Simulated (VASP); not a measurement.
Cs3SnSb, 5 atoms in the cell. It takes space group Pm-3m (No. 221, cubic). The conventional cell has a = 6.141 Å, b = 6.141 Å, c = 6.141 Å, α = 90.00°, β = 90.00°, γ = 90.00°. Sb (site symmetry m-3m) has 12 Cs at 4.34 Å and 8 Sn at 5.32 Å within 5.7 Å. Within 4.0 Å of Cs (site symmetry 4/mmm) lie 2 Sn at 3.07 Å. Sn (site symmetry m-3m) has 6 Cs at 3.07 Å within 4.0 Å. 

```yaml
Program: VASP 6.6.1
Task: single point
Functional: PBE
Potentials_or_basis: VASP PAW PBE potentials, release 64 (Sb, Cs_sv, Sn_d)
Cutoff: 500 eV
k_mesh: 3 × 3 × 3
Occupations: gaussian, width 0.1 eV
Spin: no spin polarisation
Dipole_correction: no
Further_INCAR_settings: ALGO = Normal; EDIFF = 1e-06; NBANDS = 31
```

Potentials or basis: VASP PAW PBE potentials, release 64 (Sb, Cs_sv, Sn_d).

The run is started by

```sh
$ cat potpaw_PBE.64/Sb/POTCAR potpaw_PBE.64/Cs_sv/POTCAR potpaw_PBE.64/Sn_d/POTCAR > POTCAR
$ mpirun -np 1 vasp_std > vasp.out
```

Hardware: 1 thread of Intel Xeon 8481C (shared host).

Question: How long does it take, and how much memory?

Answer: Wall time 43 s on 1 thread of Intel Xeon 8481C, with other jobs on the host, peak memory 0.33 GiB. Counts: scf iterations 16, k points 4.
